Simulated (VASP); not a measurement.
The system is HfN.

```xyz
2
Lattice="0.0000 2.2560 2.2560 2.2560 0.0000 2.2560 2.2560 2.2560 0.0000" Properties=species:S:1:pos:R:3 pbc="T T T"
Hf    0.0000    0.0000    0.0000
N     2.2560    2.2560    2.2560
```

* Program: VASP 6.6.1
* Task: relaxation of cell and atoms
* Functional: PBE
* Potentials or basis: VASP PAW PBE potentials, release 64 (Hf_pv, N)
* Cutoff: 600 eV
* k mesh: 16 × 16 × 16
* Occupations: gaussian, width 0.1 eV
* Spin: no spin polarisation

At the start: pressure 4.1 GPa; volume 11.48 Å³/atom.

Q: Where does the relaxation end?

A: Over 3 steps the energy falls by 2.1 meV/atom and the volume is 11.65 Å³/atom (+1.5 %); space group Fm-3m (No. 225, to 0.1 Å) before and after.

Step by step:
```
step  energy change (eV)  largest force (eV/Å)  pressure (GPa)  volume (Å³)
   1              0.0000                0.0000            4.06        22.96
   2              0.0101                0.0000           -6.94        23.94
   3             -0.0042                0.0000           -0.02        23.30
```

Final structure:
```yaml
crystal:
  lattice:
    - [0.00000, 2.26702, 2.26702]
    - [2.26702, 0.00000, 2.26702]
    - [2.26702, 2.26702, 0.00000]
  atoms:
    - { symbol: Hf, position: [0.00000, 0.00000, 0.00000] }
    - { symbol: N, position: [0.50000, 0.50000, 0.50000] }
```

Caveat: an odd number of electrons without spin polarisation forces a metal; a magnetic or distorted state may lie lower.

Timing: the PBE cell relaxation behind this (2 atoms in its input) needed 1.8 min (wall time) on one MPI rank of Intel Xeon 8481C. Launch command: `mpirun -np 1 vasp_std > vasp.out`. The host was shared with other jobs, which can slow a run.
